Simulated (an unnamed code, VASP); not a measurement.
Two plane-wave programs on ZrS

POSCAR

```
ZrS
1.0
    0.0023080796      2.5902278765      2.5784757875
    2.5712696779      0.0047062676      2.5760775994
    2.6034255351      2.6199855458     -0.0274495897
Zr S
1 1
Direct
   -0.0346920541      0.0104428030     -0.0023085666
    0.5223744442      0.4693739948      0.4883330470
```

File INCAR.step1:

```
SYSTEM = ZrS
  PREC = Accurate
  ENCUT = 520
  ISMEAR = 0
  SIGMA = 0.1
  LREAL = .FALSE.
  LASPH = .TRUE.
  NELM = 60
  NBANDS = 16
  GGA = PE
  ALGO = Normal
  EDIFF = 1E-4
  LWAVE = .TRUE.
  LCHARG = .FALSE.
```

File INCAR.step2:

```
SYSTEM = ZrS
  PREC = Accurate
  ENCUT = 520
  EDIFF = 1E-6
  ISMEAR = 0
  SIGMA = 0.1
  LREAL = .FALSE.
  LASPH = .TRUE.
  NELM = 60
  ALGO = Normal
  ISIF = 2
  LWAVE = .FALSE.
  LCHARG = .FALSE.
  METAGGA = R2SCAN
  LMIXTAU = .TRUE.
  NBANDS = 16
  ISTART = 1
```

The input KPOINTS:

```
Automatic mesh
0
G
  2 2 2
  0 0 0
```

Input for the unnamed code:

```yaml
crystal:
  lattice:
    - [0.0023080796, 2.5902278765, 2.5784757875]
    - [2.5712696779, 0.0047062676, 2.5760775994]
    - [2.6034255351, 2.6199855458, -0.0274495897]
  atoms:
    - { symbol: Zr, position: [-0.0346920541, 0.010442803, -0.0023085666] }
    - { symbol: S, position: [0.5223744442, 0.4693739948, 0.488333047] }
basis:
  ecutwfc: 500
kpoints:
  mp_grid: { grid: [2, 2, 2] }
hamiltonian:
  xc: r2scan
scf:
  occupations: { method: gaussian, width: 0.1 }
output:
  forces: true
  stress: true
  eigenvalues: true
```

Change from the starting cell: kmesh displaced: [2, 2, 2] Gamma-centred.

Alike in both runs: task single point; functional r2SCAN; k mesh 2 × 2 × 2; occupations gaussian, width 0.1 eV; no spin polarisation.

|  | VASP | unnamed code |
| --- | --- | --- |
| version | VASP 6.6.1 | unnamed code |
| potentials or method | VASP PAW PBE potentials, release 64 (Zr_sv, S), cutoff 520 eV | scalar-relativistic, plane waves, PAW |
| valence electrons in the cell | 18 | 18 |

|  | VASP | unnamed code | unnamed code less VASP |
| --- | --- | --- | --- |
| gap on the k mesh at the Fermi level (eV) | none | none | - |
| pressure (GPa) | 5.3 | 5.3 | +0.03 |
| traceless stress, the component that is largest in VASP (GPa) | 1.78 | 1.78 | 0.000 |
| rms of the force components (eV/Å) | 2.596 | 2.591 | -0.0043 |

VASP's potentials were made for PBE, not for r2SCAN. Atom by atom the forces differ by 0.004 eV/Å (rms over components). A gap of «none» marks a metal or a gap that the smearing closes.

The k mesh is coarse, so the values compare programs but aren't converged.

How long it took:

|  | unnamed code | VASP |
| --- | --- | --- |
| wall time | 2 s | not given |
| run on | 1 thread | 1 core |
| processor | Intel Xeon Platinum 8559C (Emerald Rapids) | Intel Xeon Platinum 8375C (Ice Lake) |
| launch command | `dft run input.yaml --threads 1 --pin off --max-ram 2560MiB --backend cpu --events-out ev --progress --plain --runs-dir out` | `mpirun -np 1 vasp_std > vasp.out` |

Each time is that of a single run on a host shared with other jobs, which can slow it. A time includes anything else that the run computed. The unnamed code was a development build.
